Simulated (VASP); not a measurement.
The system is MgSn7O15 (a cell with a defect).

```
Sn O Mg
1.0
     4.82746    4.82746    0.00000
    -4.82746    4.82746    0.00000
     0.00000    0.00000    6.47591
Sn O Mg
7 15 1
Cartesian
  -2.5956 2.1027 1.4452
  2.4802 2.5206 1.6184
  0.0124 0.0143 0.0012
  -0.0041 4.8572 0.0025
  -2.0824 2.6238 5.0421
  2.3377 2.3739 4.8647
  0.1128 -0.0825 3.2379
  -3.9480 3.7916 1.5347
  1.1134 4.1711 1.6657
  -0.9759 0.8534 1.6452
  -0.7992 5.9041 1.6304
  1.4388 1.5456 0.0903
  1.4999 6.2918 -0.2755
  -1.3974 3.3147 0.2859
  3.3320 3.3957 -0.0832
  -3.7484 4.0004 4.9434
  0.7261 3.7756 4.8145
  -0.8473 0.9908 4.8359
  -1.0812 5.6168 4.8511
  1.4627 1.5016 3.1600
  -2.6002 2.6332 3.2421
  3.4087 3.3386 3.3218
  -0.0302 4.8856 3.2408
```

Base run:

```yaml
Program: VASP 6.6.1
Functional: r2SCAN
Potentials_or_basis: VASP PAW PBE potentials, release 64 (Sn_d, O, Mg)
Cutoff: 580 eV
k_mesh: 1 × 1 × 1, shifted
Occupations: fermi-dirac, width 0.01 eV
Spin: no spin polarisation
```

Its results: band gap on the k mesh 3.00 eV; pressure -5.0 GPa; largest force 0.272 eV/Å.

Problem. The run is repeated on the same cell with these changes: functional from r2SCAN to LDA; potentials or basis from VASP PAW PBE potentials, release 64 (Sn_d, O, Mg) to VASP PAW LDA potentials, release 64 (Sn_d, O, Mg); cutoff from 580 eV to 520 eV. What comes out?

Solution. Band gap on the k mesh 2.36 eV; pressure -8.1 GPa; largest force 0.293 eV/Å.

Caveats: spin-orbit coupling is left out, which moves the levels of the heavy elements; the PAW data sets were made with another functional, which shifts forces and pressure a little (at least some runs).

A k mesh can miss the band edges.

Wall times with 23 atoms in the input: LDA single point, 3.3 min; r2SCAN single point, 15 min. They ran on one MPI rank of Intel Xeon 8259CL. Launch command: `mpirun -np 1 vasp_std > vasp.out`. Each time covers all that its run computed. The hosts were shared, so the times are rough.
